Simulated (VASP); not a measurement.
Write the native input for VASP 6.6.1 that does the following.

* Task: single point
* Functional: PBE-based screened hybrid with 40 % exact exchange
* Potentials or basis: VASP PAW PBE potentials, release 64 (C, Sr_sv)
* Cutoff: 520 eV
* k mesh: 4 × 4 × 4
* Occupations: fermi-dirac, width 0.02 eV
* Spin: no spin polarisation
* Dipole correction: no
* Grid for exact exchange (PRECFOCK): Normal
* Share of exact exchange: 0.4
* Further INCAR settings: ALGO = Normal; EDIFF = 1e-06; NBANDS = 19
* Screening parameter: 0.3 1/Å

Sr2C:

```
C Sr
1.0
     0.00000    3.36014    3.36014
     3.36014    0.00000    3.36014
     3.36014    3.36014    0.00000
C Sr
1 2
Direct
  0.00000 0.00000 0.00000
  0.25000 0.25000 0.25000
  0.75000 0.75000 0.75000
```

These files were run (other wordings do the same):

POSCAR

```
Sr2C
1.0
    0.0000000000      3.3601424449      3.3601424449
    3.3601424449      0.0000000000      3.3601424449
    3.3601424449      3.3601424449      0.0000000000
C Sr
1 2
Direct
    0.0000000000      0.0000000000      0.0000000000
    0.2500000000      0.2500000000      0.2500000000
    0.7500000000      0.7500000000      0.7500000000
```

INCAR.step1

```
  PREC = Accurate
  ENCUT = 520
  EDIFF = 1E-5
  ISMEAR = -1
  SIGMA = 0.02
  LREAL = False
  LASPH = True
  NELM = 100
  ALGO = Normal
  ISIF = 2
  LWAVE = True
  LCHARG = False
  NBANDS = 19
  GGA = PE
```

INCAR.step2

```
  PREC = Accurate
  ENCUT = 520
  EDIFF = 1E-6
  ISMEAR = -1
  SIGMA = 0.02
  LREAL = False
  LASPH = True
  NELM = 100
  ALGO = Normal
  ISIF = 2
  LWAVE = False
  LCHARG = False
  GGA = PE
  LHFCALC = True
  AEXX = 0.4
  HFSCREEN = 0.3
  PRECFOCK = Normal
  NBANDS = 19
  ISTART = 1
```

KPOINTS

```
regular mesh
0
Gamma
  4 4 4
```

Potentials or basis: VASP PAW PBE potentials, release 64 (C, Sr_sv).

Command:

```console
$ cat potpaw_PBE.64/C/POTCAR potpaw_PBE.64/Sr_sv/POTCAR > POTCAR
$ cp INCAR.step1 INCAR
$ mpirun -np 1 vasp_std > vasp.out
$ cp INCAR.step2 INCAR
$ mpirun -np 1 vasp_std > vasp.out
```

Results of the run:

```yaml
Pressure: 0.2 GPa
Band_gap_on_the_k_mesh: 0.50 eV
```

Caveat: the structure was generated, so it needn't be the stable form of Sr2C; the PAW data sets were made with another functional, which shifts forces and pressure a little.

It took 32 min on 1 thread of Oxide Virtual Turin-like Processor (shared host), peak memory 0.29 GiB.
